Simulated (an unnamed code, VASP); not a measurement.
**One calculation of Ti2B, two programs**

```
CELL_PARAMETERS angstrom
-2.82637 2.82637 2.38442
2.82637 -2.82637 2.38442
2.82637 2.82637 -2.38442
ATOMIC_POSITIONS crystal
Ti 0.66601 0.16601 0.83202
Ti 0.33399 0.83399 0.16798
Ti 0.83399 0.66601 0.50000
Ti 0.16601 0.33399 0.50000
B 0.75000 0.75000 0.00000
B 0.25000 0.25000 0.00000
```

Alike in both runs: functional PBE; k mesh 10 × 10 × 10; occupations gaussian, width 0.1 eV; no spin polarisation.

The unnamed code relaxed the structure, and its values are those at the end. VASP's run is a single point on that final structure, the one shown.

```csv
,VASP,unnamed code
version,VASP 6.6.1,unnamed code
potentials or method,"VASP PAW PBE potentials, release 64 (Ti_sv, B)","scalar-relativistic, plane waves, PAW"
plane-wave cutoff (eV),520,420
valence electrons in the cell,54,54
```

The unnamed code gave:

```
gap on the k mesh at the Fermi level (eV) : none
pressure (GPa)                            : 0.0
```

Task: Estimate VASP's values.

Result: gap on the k mesh at the Fermi level (eV): none; pressure (GPa): -0.2.

A gap of «none» marks a metal or a gap that the smearing closes.

Cost of the runs:

|  | unnamed code | VASP |
| --- | --- | --- |
| wall time | 62 s | not given |
| run on | 1 thread | 1 core |
| processor | Arm Neoverse V2 | AMD EPYC 9R45 (Zen 5) |
| launch command | `dft run input.yaml --threads 1 --pin off --max-ram 2560MiB --backend cpu --events-out ev --progress --plain --runs-dir out` | `mpirun -np 1 vasp_std > vasp.out` |

Each run was timed once on a host shared with other jobs, which can slow it. The unnamed code's time covers its whole relaxation, of 4 steps. The unnamed code was a development build.
